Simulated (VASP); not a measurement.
Write the native input for VASP 6.6.1 that does the following.

```
Task                   : single point
Functional             : PBE
Potentials or basis    : VASP PAW PBE potentials, release 64 (Rh_pv)
Cutoff                 : 400 eV
k mesh                 : 15 × 15 × 1
Occupations            : methfessel-paxton, width 0.1 eV
Spin                   : no spin polarisation
Dipole correction      : yes
Further INCAR settings : ALGO = Normal; EDIFF = 1e-06; NBANDS = 38; NELMDL = -8
```

The structure of Rh lies in POSCAR:

```
Rh
1.0
    2.7197522748      0.0000000000      0.0000000000
   -1.3598761374      2.3553745620      0.0000000000
    0.0000000000      0.0000000000     27.3788252951
Rh
4
Direct
    0.3333333333      0.6666666667      0.5307448999
    0.0000000000      1.0000000000      0.6127307842
    0.6666666667      0.3333333333      0.6925279840
    0.3333333333      0.6666666667      0.7714253876
```

One way to write it, as run:

INCAR

```
ALGO = Normal ; DIPOL = 0.5 0.5 0.652
EDIFF = 1E-6 ; ENCUT = 400
GGA = PE ; GGA_COMPAT = False
IDIPOL = 3 ; ISIF = 2
ISMEAR = 1 ; LASPH = True
LCHARG = False ; LDIPOL = True
LREAL = False ; LWAVE = False
NBANDS = 38 ; NELM = 120
NELMDL = -8 ; PREC = Accurate
SIGMA = 0.1
```

KPOINTS

```
k-points
0
Gamma
  15 15 1
```

Potentials or basis: VASP PAW PBE potentials, release 64 (Rh_pv).

Command:

```sh
$ cat potpaw_PBE.64/Rh_pv/POTCAR > POTCAR
$ mpirun -np 1 vasp_std > vasp.out
```

It gave:

```yaml
Largest_force: 0.488 eV/Å
Band_gap_on_the_k_mesh: zero (bands 30 and 31 overlap by 1.48 eV)
```

Run time: 4.5 min on 1 thread of Intel Xeon 8481C, on a shared host, peak memory 0.27 GiB.
